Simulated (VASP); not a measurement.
**Na2H: relaxation of cell and atoms with PBE**

Crystal: Na2H.

```
Na H
1.0
     3.31402    0.00000    0.00000
     0.00000    3.31402    0.00000
     0.00000    0.00000    6.16917
Na H
2 1
Direct
  0.00000 0.00000 0.04459
  0.50000 0.50000 0.52199
  0.00000 0.00000 0.43342
```

| Quantity | Value |
| --- | --- |
| Program | VASP 6.6.1 |
| Task | relaxation of cell and atoms |
| Functional | PBE |
| Potentials or basis | VASP PAW PBE potentials, release 64 (Na_pv, H) |
| Cutoff | 600 eV |
| k mesh | 14 × 14 × 8 |
| Occupations | gaussian, width 0.1 eV |
| Spin | no spin polarisation |
| Dipole correction | no |
| Further INCAR settings | ALGO = Normal; EDIFF = 1e-06; IBRION = 2; EDIFFG = -0.01; NSW = 100; ISIF = 3 |

- Relaxed volume: 22.76 Å³/atom
- Relaxed cell: a = 3.309 Å, b = 3.309 Å, c = 6.236 Å, α = 90.00°, β = 90.00°, γ = 90.00°
- Space group after relaxing (to 0.1 Å): P4mm (No. 99)
- Energy gained by relaxing: 0.2 meV/atom
- Ionic steps: 7
- Pressure after relaxing: 0.0 GPa
- Largest force after relaxing: 0.007 eV/Å
- Band gap on the k mesh: zero (an odd number of electrons rules out a gap without spin polarisation)

Forces in eV/Å, atoms in the order of the input:
```
Na   0.000  0.000  0.003
Na   0.000  0.000  0.004
H    0.000  0.000 -0.007
```

The path:
```
step  energy change (eV)  largest force (eV/Å)  pressure (GPa)  volume (Å³)
   1              0.0000                0.0261            0.02        67.75
   2             -0.0001                0.0239           -0.01        67.79
   3             -0.0003                0.0200            0.03        67.88
   4             -0.0006                0.0136            0.01        68.07
   5             -0.0005                0.0074            0.00        68.44
   6             -0.0007                0.0104            0.01        68.22
   7             -0.0007                0.0067            0.00        68.29
```

Final structure:
```cif
data_structure
_symmetry_space_group_name_H-M 'P 1'
_symmetry_Int_Tables_number 1
_cell_length_a 3.3091
_cell_length_b 3.3091
_cell_length_c 6.2361
_cell_angle_alpha 90.000
_cell_angle_beta 90.000
_cell_angle_gamma 90.000
_cell_volume 68.29
loop_
_atom_site_label
_atom_site_type_symbol
_atom_site_fract_x
_atom_site_fract_y
_atom_site_fract_z
_atom_site_occupancy
Na1 Na 0.00000 0.00000 0.04805 1
Na2 Na 0.50000 0.50000 0.52070 1
H1 H 0.00000 0.00000 0.43125 1
```

Levels at points of the mesh, in eV from the Fermi level:
```
           k point  band 3  band 4  band 5  band 6  band 7  band 8  band 9  band 10  band 11
(0.00, 0.00, 0.00)  -24.93  -24.77  -24.68  -24.68   -5.03   -1.18    0.43     7.21     8.58
(0.50, 0.00, 0.00)  -24.93  -24.76  -24.75  -24.68   -3.22   -0.03    2.21     3.47     3.71
(0.50, 0.50, 0.00)  -24.92  -24.76  -24.74  -24.74   -2.11    2.98    2.98     3.39     6.15
(0.00, 0.00, 0.50)  -24.93  -24.77  -24.68  -24.68   -4.78   -2.42    2.92     4.88     9.29
(0.50, 0.00, 0.50)  -24.93  -24.76  -24.75  -24.68   -3.14    0.64    1.20     1.27     6.21
(0.50, 0.50, 0.50)  -24.92  -24.76  -24.74  -24.74   -2.08    3.65    3.65     3.72     4.03
```

Wall time 3.3 min on 1 thread of Intel(R) Xeon(R) 6975P-C (Granite Rapids), with other jobs on the host, peak memory 0.29 GiB.
